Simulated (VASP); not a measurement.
# Co3Sn2Se2 (R-3m) in VASP: notebook

The runs below take Co3Sn2Se2 through single point, with PBE.

All numbers are computed with VASP 6.6.1; they aren't measurements. Logs are shortened: lines on timing, memory, paths and dates and some standing lists are left out, and cuts for length are marked.

### Step 1. The cell of the first run

It takes space group R-3m (No. 166, trigonal). The conventional cell has a = 5.508 Å, b = 5.508 Å, c = 13.495 Å, α = 90.00°, β = 90.00°, γ = 120.00°. Within 3.0 Å of Co (site symmetry 2/m) lie 2 Se at 2.23 Å and 4 Co at 2.75 Å and 4 Sn at 2.75 Å. Se (site symmetry 3m) has 3 Co at 2.23 Å and 1 Sn at 2.93 Å within 3.0 Å. Within 3.6 Å of Sn (site symmetry -3m) lie 6 Co at 2.75 Å and 8 Se at 2.93 to 3.55 Å. Sn (site symmetry -3m) has 6 Co at 2.75 Å and 6 Se at 3.25 Å within 3.6 Å.

### Step 2. Single point, PBE

The input, INCAR:

```
SYSTEM = Co3Sn2Se2
  PREC = Accurate
  ENCUT = 520
  EDIFF = 1E-7
  ISMEAR = -1
  SIGMA = 0.1
  LREAL = .False.
  LASPH = .True.
  NELM = 100
  ALGO = Normal
  ISIF = 2
  LWAVE = .False.
  LCHARG = .False.
  GGA = PE
  NBANDS = 42
```

The input, KPOINTS:

```
regular mesh
0
Gamma
  4 4 4
  0 0 0
```

The input, POSCAR:

```
Co3Sn2Se2
1.0
    2.7537980000      4.7697130000      0.0000000000
   -2.7537980000      4.7697130000      0.0000000000
    0.0000000000     -3.1798050000      4.4984760000
Co Se Sn
3 2 2
Direct
    0.0000000000      0.0000000000      0.5000000000
    0.5000000000      0.0000000000      0.5000000000
    0.0000000000      0.5000000000      0.5000000000
    0.2830000000      0.2830000000      0.8490000000
    0.7170000000      0.7170000000      0.1510000000
    0.5000000000      0.5000000000      0.5000000000
    0.0000000000      0.0000000000      0.0000000000
```

Potentials or basis: VASP PAW PBE potentials, release 64 (Co, Se, Sn_d).

On the command line:

```console
cat potpaw_PBE.64/Co/POTCAR potpaw_PBE.64/Se/POTCAR potpaw_PBE.64/Sn_d/POTCAR > POTCAR
mpirun -np 1 vasp_std > vasp.out
```

OUTCAR:

```text
SYSTEM = Co3Sn2Se2
   PREC = Accurate
   ENCUT = 520
   EDIFF = 1E-7
   ISMEAR = -1
   LREAL = .False.
   LASPH = .True.
   NELM = 100
   ISIF = 2
   GGA = PE

 ion  position               nearest neighbor table
   1  0.000  0.000  0.500-   4 2.23   5 2.23   2 2.75   3 2.75   3 2.75   2 2.75   6 2.75   6 2.75
                             7 2.75   7 2.75
   2  0.500  0.000  0.500-   4 2.23   5 2.23   1 2.75   6 2.75   6 2.75   1 2.75   3 2.75   3 2.75
                             7 2.75   7 2.75
   3  0.000  0.500  0.500-   4 2.23   5 2.23   1 2.75   6 2.75   1 2.75   6 2.75   2 2.75   2 2.75
                             7 2.75   7 2.75
   4  0.283  0.283  0.849-   2 2.23   3 2.23   1 2.23   6 2.93   7 3.25   7 3.25   7 3.25
   5  0.717  0.717  0.151-   2 2.23   3 2.23   1 2.23   6 2.93   7 3.25   7 3.25   7 3.25
   6  0.500  0.500  0.500-   2 2.75   3 2.75   2 2.75   3 2.75   1 2.75   1 2.75   5 2.93   4 2.93

   7  0.000  0.000  0.000-   1 2.75   1 2.75   3 2.75   2 2.75   3 2.75   2 2.75   5 3.25   4 3.25
                             4 3.25   5 3.25   4 3.25   5 3.25

  LATTYP: Found a trigonal (rhomboedric) cell.
 ALAT       =     5.5088562512
 COS(alpha) =     0.5002287420

  Lattice vectors:

 A1 = (   2.7537980000,   1.5899080000,   4.4984760000)
 A2 = (  -2.7537980000,   1.5899080000,   4.4984760000)
 A3 = (   0.0000000000,  -3.1798050000,   4.4984760000)

Analysis of symmetry for initial positions (statically):
=====================================================================
 Subroutine PRICEL returns:
 Original cell was already a primitive cell.

 Routine SETGRP: Setting up the symmetry group for a
 trigonal (rhombohedral) supercell.

 Subroutine GETGRP returns: Found 12 space group operations
 (whereof 12 operations were pure point group operations)
 out of a pool of 12 trial point group operations.

The static configuration has the point symmetry D_3d.

Analysis of symmetry for dynamics (positions and initial velocities):
=====================================================================
 Subroutine PRICEL returns:
 Original cell was already a primitive cell.

 Routine SETGRP: Setting up the symmetry group for a
 trigonal (rhombohedral) supercell.

 Subroutine GETGRP returns: Found 12 space group operations
 (whereof 12 operations were pure point group operations)
 out of a pool of 12 trial point group operations.

The dynamic configuration has the point symmetry D_3d.

 Subroutine INISYM returns: Found 12 space group operations
 (whereof 12 operations are pure point group operations),
 and found     1 'primitive' translations

----------------------------------------------------------------------------------------

                                     Primitive cell

  volume of cell :     118.1734

  direct lattice vectors                    reciprocal lattice vectors
     2.753798000  4.769713000  0.000000000     0.181567421  0.104828110  0.074099084
    -2.753798000  4.769713000  0.000000000    -0.181567421  0.104828110  0.074099084
     0.000000000 -3.179805000  4.498476000     0.000000000  0.000000000  0.222297507

  length of vectors
     5.507591627  5.507591627  5.508851619     0.222365319  0.222365319  0.222297507

  position of ions in fractional coordinates (direct lattice)
     0.000000000  0.000000000  0.500000000
     0.500000000  0.000000000  0.500000000
     0.000000000  0.500000000  0.500000000
     0.283000000  0.283000000  0.849000000
     0.717000000  0.717000000  0.151000000
     0.500000000  0.500000000  0.500000000
     0.000000000  0.000000000  0.000000000

  ion indices of the primitive-cell ions
   primitive index   ion index
                 1           1
                 2           2
                 3           3
                 4           4
                 5           5
                 6           6
                 7           7

----------------------------------------------------------------------------------------

 KPOINTS: regular mesh

Automatic generation of k-mesh.
 Grid dimensions read from file:
 generate k-points for:    4    4    4

 Generating k-lattice:

  Cartesian coordinates                     Fractional coordinates (reciprocal lattice)
     0.045391855  0.026207028  0.018524771     0.250000000  0.000000000  0.000000000
    -0.045391855  0.026207028  0.018524771     0.000000000  0.250000000  0.000000000
     0.000000000  0.000000000  0.055574377     0.000000000  0.000000000  0.250000000

  Length of vectors
     0.055591330  0.055591330  0.055574377

  Shift w.r.t. Gamma in fractional coordinates (k-lattice)
     0.000000000  0.000000000  0.000000000

 Subroutine IBZKPT returns following result:
 ===========================================

 Found     13 irreducible k-points:

 Following reciprocal coordinates:
            Coordinates               Weight
  0.000000  0.000000  0.000000      1.000000
  0.250000 -0.000000 -0.000000      6.000000
  0.500000 -0.000000 -0.000000      3.000000
  0.250000  0.250000  0.000000      6.000000
  0.500000  0.250000 -0.000000     12.000000
 -0.250000  0.250000  0.000000      6.000000
  0.500000  0.500000  0.000000      3.000000
  0.000000  0.000000  0.250000      2.000000
  0.250000 -0.000000  0.250000      6.000000
  0.500000 -0.000000  0.250000      6.000000
  0.250000  0.250000  0.250000      6.000000
  0.500000  0.250000  0.250000      6.000000
  0.000000  0.000000  0.500000      1.000000
   k-points           NKPTS =     13   k-points in BZ     NKDIM =     13   number of bands    NBANDS=     42
   number of dos      NEDOS =    301   number of ions     NIONS =      7
   total plane-waves  NPLWV =  74088
   dimension x,y,z NGX =    42 NGY =   42 NGZ =   42
   dimension x,y,z NGXF=    84 NGYF=   84 NGZF=   84
   ions per type =               3   2   2
   NGX,Y,Z   is equivalent  to a cutoff of  12.68, 12.68, 12.67 a.u.
   NGXF,Y,Z  is equivalent  to a cutoff of  25.36, 25.36, 25.35 a.u.
 SYSTEM =  Co3Sn2Se2
   PREC   = accura    normal or accurate (medium, high low for compatibility)
   ISTART =      0    job   : 0-new  1-cont  2-samecut
   ICHARG =      2    charge: 1-file 2-atom 10-const
   ISPIN  =      1    spin polarized calculation?
   LNONCOLLINEAR =      F non collinear calculations
   LSORBIT =      F    spin-orbit coupling
   LASPH  =      T    aspherical Exc in radial PAW
   ENCUT  =  520.0 eV  38.22 Ry    6.18 a.u.  10.24 10.24 10.24*2*pi/ulx,y,z
   NELM   =    100;   NELMIN=  2; NELMDL= -5     # of ELM steps
   EDIFF  = 0.1E-06   stopping-criterion for ELM
   LREAL  =      F    real-space projection
   EDIFFG = 0.1E-05   stopping-criterion for IOM
   NSW    =      0    number of steps for IOM
   IBRION =     -1    ionic relax: 0-MD 1-quasi-New 2-CG
   NFREE  =      0    steps in history (QN), initial steepest desc. (CG)
   ISIF   =      2    stress and relaxation
   ISYM   =      2    0-nonsym 1-usesym 2-fastsym
   POTIM  = 0.5000    time-step for ionic-motion
   TEBEG  =    0.0;   TEEND  =   0.0 temperature during run
   PSTRESS=    0.0 pullay stress
   NELECT =      67.0000    total number of electrons
   NUPDOWN=      -1.0000    fix difference up-down
   EMIN   =  10.00;   EMAX   =-10.00  energy-range for DOS
   EFERMI =   0.00;   METHOD = LEGACY
   ISMEAR =    -1;   SIGMA  =   0.10  broadening in eV -4-tet -1-fermi 0-gaus
   EFERMI_NEDOS =   21; number of points for ismear=-14 and -15
   IALGO  =     38    algorithm
   IMIX   =      4    mixing-type and parameters
     AMIX     =   0.40;   BMIX     =  1.00
     AMIX_MAG =   1.60;   BMIX_MAG =  1.00
  volume/ion in A,a.u.               =      16.88       113.92
  Fermi-wavevector in a.u.,A,eV,Ry     =   1.354960  2.560503 24.979167  1.835917
  Thomas-Fermi vector in A             =   2.482088
   LORBIT       =      0    0 simple, 1 ext, 2 COOP (PROOUT), +10 PAW based schemes
   GGA     = PE    functional components
   LHFCALC =     F    Hartree Fock is set to
   AEXX    =    0.0000 exact exchange contribution
   IVDW    =     0    specifies the selected vdW correction
   LEPSILON=     F    determine dielectric tensor
   LRPA    =     F    only Hartree local field effects (RPA)
 non-spin polarized calculation
  energy-cutoff  :      520.00
  volume of cell :      118.17
 maximum number of plane-waves:      3218
 NGX is ok and might be reduce to    42
   NGX = 21   NGY = 21   NGZ = 21

 number of electron      67.0000010 magnetization

 Free energy of the ion-electron system (eV)
  ---------------------------------------------------
  ext. energy  EPLUGINS =         0.00000000
  ---------------------------------------------------
  free energy    TOTEN  =       -37.18816343 eV

  energy without entropy =      -37.01598923  energy(sigma->0) =      -37.10207633

 E-fermi :   8.8446     XC(G=0): -11.5240

 val. band max:        8.7996604248   @ k =   0.0000   0.0000   0.0000
 cond. band min:       8.8828861199   @ k =  -0.2500   0.2500   0.0000
 fundamental gap:      0.0832256951
 Fermi energy:         8.8445576380

 k-point     1 :       0.0000    0.0000    0.0000
  band No.  band energies     occupation
      1     -12.8571      2.00000
      2     -12.8571      2.00000
      3     -12.8087      2.00000
      4     -12.7587      2.00000
      5     -12.7587      2.00000
      6     -12.7144      2.00000
[... 34 lines left out ...]
     41      12.4755      0.00000
     42      12.4755      0.00000

 k-point     2 :       0.2500   -0.0000   -0.0000
  band No.  band energies     occupation
      1     -12.8562      2.00000
      2     -12.8551      2.00000
      3     -12.8063      2.00000
      4     -12.7540      2.00000
      5     -12.7527      2.00000
      6     -12.7188      2.00000
[... 34 lines left out ...]
     41      12.5829      0.00000
     42      13.7379      0.00000

 k-point     3 :       0.5000   -0.0000   -0.0000
  band No.  band energies     occupation
      1     -12.8552      2.00000
      2     -12.8530      2.00000
      3     -12.8039      2.00000
      4     -12.7473      2.00000
      5     -12.7446      2.00000
      6     -12.7253      2.00000
[... 34 lines left out ...]
     41      13.1921      0.00000
     42      15.1299      0.00000

 k-point     4 :       0.2500    0.2500    0.0000
  band No.  band energies     occupation
      1     -12.8563      2.00000
      2     -12.8550      2.00000
      3     -12.8061      2.00000
      4     -12.7570      2.00000
      5     -12.7482      2.00000
      6     -12.7238      2.00000
[... 349 lines left out ...]
     41      12.6356      0.00000
     42      13.7664      0.00000

 k-point    12 :       0.5000    0.2500    0.2500
  band No.  band energies     occupation
      1     -12.8561      2.00000
      2     -12.8532      2.00000
      3     -12.8034      2.00000
      4     -12.7509      2.00000
      5     -12.7498      2.00000
      6     -12.7189      2.00000
[... 34 lines left out ...]
     41      12.8570      0.00000
     42      13.7463      0.00000

 k-point    13 :       0.0000    0.0000    0.5000
  band No.  band energies     occupation
      1     -12.8531      2.00000
      2     -12.8531      2.00000
      3     -12.8076      2.00000
      4     -12.7416      2.00000
      5     -12.7416      2.00000
      6     -12.7242      2.00000
[... 34 lines left out ...]
     41      12.7787      0.00000
     42      14.6460      0.00000

------------------------ aborting loop because EDIFF is reached ----------------------------------------

  FORCE on cell =-STRESS in cart. coord.  units (eV):
  Direction    XX          YY          ZZ          XY          YZ          ZX
  --------------------------------------------------------------------------------------
  -------------------------------------------------------------------------------------
  Total        0.3265663      0.3265657      3.9349564      0.0000000      0.0000032      0.0000000
  in kB        4.4275379      4.4275285     53.3495516      0.0000000      0.0000435      0.0000000
  external PRESSURE =      20.7348726 kB  Pullay stress =       0.0000000 kB

 VOLUME and BASIS-vectors are now :
 -----------------------------------------------------------------------------
  energy-cutoff  :      520.00
  volume of cell :      118.17
      direct lattice vectors                 reciprocal lattice vectors
     2.753798000  4.769713000  0.000000000     0.181567421  0.104828110  0.074099084
    -2.753798000  4.769713000  0.000000000    -0.181567421  0.104828110  0.074099084
     0.000000000 -3.179805000  4.498476000     0.000000000  0.000000000  0.222297507

 POSITION                                       TOTAL-FORCE (eV/Angst)
 -----------------------------------------------------------------------------------
      0.00000     -1.58990      2.24924         0.000000      0.000000      0.000000
      1.37690      0.79495      2.24924         0.000000      0.000000      0.000000
     -1.37690      0.79495      2.24924        -0.000000      0.000000      0.000000
      0.00000      0.00000      3.81921        -0.000000      0.000001      1.046404
      0.00000      6.35962      0.67927        -0.000000     -0.000001     -1.046404
      0.00000      3.17981      2.24924        -0.000000      0.000000      0.000000
      0.00000      0.00000      0.00000        -0.000000      0.000000      0.000000
 -----------------------------------------------------------------------------------
    total drift:                                0.000000      0.000000     -0.000000

  FREE ENERGIE OF THE ION-ELECTRON SYSTEM (eV)
  ---------------------------------------------------
  free  energy   TOTEN  =       -37.1881634304 eV

  energy  without entropy=      -37.0159892333  energy(sigma->0) =      -37.10207633
```

Run time: 71 s. Hardware: 1 thread of Intel Xeon Platinum 8488C (Sapphire Rapids), shared host; peak memory 0.28 GiB.

What came out:

- Free energy: -37.1882 eV
- Pressure: 2.1 GPa
- Largest force: 1.046 eV/Å

Forces on the atoms (eV/Å):
```
Co   0.000  0.000  0.000
Co   0.000  0.000  0.000
Co   0.000  0.000  0.000
Se   0.000  0.000  1.046
Se   0.000  0.000 -1.046
Sn   0.000  0.000  0.000
Sn   0.000  0.000  0.000
```

Stress tensor (GPa, compression positive):
```
0.44 0.00 0.00
0.00 0.44 0.00
0.00 0.00 5.33
```

Levels at points of the mesh, in eV from the Fermi level:
```
           k point  band 29  band 30  band 31  band 32  band 33  band 34  band 35  band 36  band 37  band 38
(0.00, 0.00, 0.00)    -1.25    -1.25    -0.85    -0.73    -0.73    -0.04     0.08     0.19     0.19     0.57
(0.50, 0.00, 0.00)    -0.99    -0.93    -0.78    -0.74    -0.28     0.05     0.34     0.43     1.54     1.88
(0.50, 0.50, 0.00)    -1.00    -0.86    -0.81    -0.79    -0.67    -0.10     0.55     1.04     2.27     2.34
(0.00, 0.00, 0.50)    -0.88    -0.76    -0.76    -0.26    -0.26    -0.05     0.37     0.37     1.23     2.47
```

Caveat: spin-orbit coupling is left out, which moves the levels of the heavy elements; the run has no spin polarisation; forces of over 1 eV/Å act on the atoms, so gaps and moduli don't describe the material at rest. With open d or f shells a metallic result of PBE can be an artefact of self-interaction; +U or a hybrid may open a gap.

### Step 3. Single point, PBE

The input, INCAR:

```
ALGO = Normal
EDIFF = 1E-6
ENCUT = 520
GGA = PE
ISIF = 2
ISMEAR = -1
LASPH = True
LCHARG = False
LREAL = False
LWAVE = False
NBANDS = 42
NELM = 60
PREC = Accurate
SIGMA = 0.1
```

The input, KPOINTS:

```
k-points
0
Gamma
  4 4 4
```

POSCAR is that of step 2.

Potentials or basis: VASP PAW PBE potentials, release 64 (Co, Se, Sn_d).

On the command line:

```console
cat potpaw_PBE.64/Co/POTCAR potpaw_PBE.64/Se/POTCAR potpaw_PBE.64/Sn_d/POTCAR > POTCAR
mpirun -np 1 vasp_std > vasp.out
```

It took 75 s on 1 thread of Intel Xeon Platinum 8488C (Sapphire Rapids), shared host; peak memory 0.28 GiB.

Results (log left out):

| Property | Result |
| --- | --- |
| Free energy | -37.1882 eV |
| Pressure | 2.1 GPa |
| Largest force | 1.046 eV/Å |

Forces in eV/Å, atoms in the order of the input:
```
Co   0.000  0.000  0.000
Co   0.000  0.000  0.000
Co   0.000  0.000  0.000
Se   0.000  0.000  1.046
Se   0.000  0.000 -1.046
Sn   0.000  0.000  0.000
Sn   0.000  0.000  0.000
```

Stress tensor (GPa, compression positive):
```
0.43 0.00 0.00
0.00 0.43 0.00
0.00 0.00 5.32
```

Levels at points of the mesh, in eV from the Fermi level:
| k point | band 31 | band 32 | band 33 | band 34 | band 35 | band 36 |
| --- | --- | --- | --- | --- | --- | --- |
| (0.00, 0.00, 0.00) | -0.85 | -0.73 | -0.73 | -0.04 | 0.08 | 0.19 |
| (0.50, 0.00, 0.00) | -0.78 | -0.74 | -0.28 | 0.05 | 0.34 | 0.43 |
| (0.50, 0.50, 0.00) | -0.81 | -0.79 | -0.67 | -0.10 | 0.55 | 1.04 |
| (0.00, 0.00, 0.50) | -0.76 | -0.26 | -0.26 | -0.05 | 0.37 | 0.37 |

Caveat: spin-orbit coupling is left out, which moves the levels of the heavy elements; the run has no spin polarisation; forces of over 1 eV/Å act on the atoms, so gaps and moduli don't describe the material at rest. With open d or f shells a metallic result of PBE can be an artefact of self-interaction; +U or a hybrid may open a gap.
